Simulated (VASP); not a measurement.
Input of a VASP 6.6.1 run:

INCAR

```
SYSTEM = Bi2Se3
  ALGO = Normal
  EDIFF = 1E-6
  ENCUT = 520
  GGA = PS
  ISIF = 2
  ISMEAR = -1
  LASPH = .True.
  LCHARG = .False.
  LREAL = .False.
  LWAVE = .False.
  NBANDS = 32
  NELM = 60
  PREC = Accurate
  SIGMA = 0.02
```

Contents of KPOINTS:

```
k-points
0
Gamma
  6 6 6
  0 0 0
```

Contents of POSCAR:

```
Bi2Se3
1.0
    2.0648569310      1.1921457050      9.5094820064
   -2.0648569310      1.1921457050      9.5094820064
    0.0000000000     -2.3842914100      9.5094820064
Bi Se
2 3
Direct
    0.4003566322      0.4003566322      0.4003566322
    0.5996433678      0.5996433678      0.5996433678
    0.0000000000      0.0000000000      0.0000000000
    0.2112551640      0.2112551640      0.2112551640
    0.7887448360      0.7887448360      0.7887448360
```

Potentials or basis: VASP PAW PBE potentials, release 64 (Bi_d, Se).

Launch:

```console
$ cat potpaw_PBE.64/Bi_d/POTCAR potpaw_PBE.64/Se/POTCAR > POTCAR
$ mpirun -np 1 vasp_std > vasp.out
```

(1) What does it give for the largest force?

(2) Estimate the band gap on the k mesh.

Answers

(1) 0.017 eV/Å.

(2) 0.11 eV.

Caveat: the PAW data sets were made with another functional, which shifts forces and pressure a little; spin-orbit coupling is left out, which moves the levels of the heavy elements.

The PBEsol single point behind this (5 atoms in its input) needed 10 min of wall time on one MPI rank of Intel Xeon 6975P-C (Granite Rapids). The host was shared, so the time is rough.
